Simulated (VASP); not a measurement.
Runs of VASP 6.6.1 on C. The structure is that of space group Fd-3m (No. 227), or close to it. The cells are those of the table. 

| task | cell | cutoff (eV) | smearing | gap on the mesh (eV) | pressure (GPa) | largest force (eV/Å) |
| --- | --- | --- | --- | --- | --- | --- |
| single point | a = 2.515 Å, angles 58.9°, 2 atoms | 600 | gaussian 0.02 eV | 4.06 | (a) | 0.01 |
| single point | a = 2.503 Å, angles 59.3°, 2 atoms | 600 | gaussian 0.01 eV | 4.09 | 14.2 | - |
| relaxation of the atoms | atoms relaxed from a = 2.503 Å, angles 59.3°, 2 atoms | 520 | gaussian 0.02 eV | 4.09 | 14.9 | - |
| single point | a = 2.503 Å, angles 59.3°, 2 atoms | 600 | gaussian 0.02 eV | 4.09 | 14.2 | - |
| relaxation of the atoms | atoms relaxed from a = 2.465 Å, angles 60.3°, 2 atoms | 520 | gaussian 0.02 eV | 4.16 | 26.9 | - |
| single point | a = 2.504 Å, angles 59.2°, 2 atoms | 600 | gaussian 0.02 eV | 4.09 | 14.0 | 0.01 |

Alike in all rows: level PBEsol; potentials or basis VASP PAW PBE potentials, release 64 (C); no spin polarisation; k mesh 9 × 9 × 9.

**Question.** Fill in the values left out.

**Answer.** (a) 10.8.

Caveats: the PAW data sets were made with another functional, which shifts forces and pressure a little; the cell stands under pressure (at least some runs).

A k mesh can miss the band edges.

Wall-clock times with 2 atoms in the input: PBEsol single point (4 runs), 14 to 17 s each; PBEsol relaxation (2 runs), 20 to 21 s each. They ran on one MPI rank of Intel Xeon 8259CL. Launch command: `mpirun -np 1 vasp_std > vasp.out`. The times give a sense of scale, and aren't a controlled comparison. The hosts were shared with other jobs, which can slow a run.
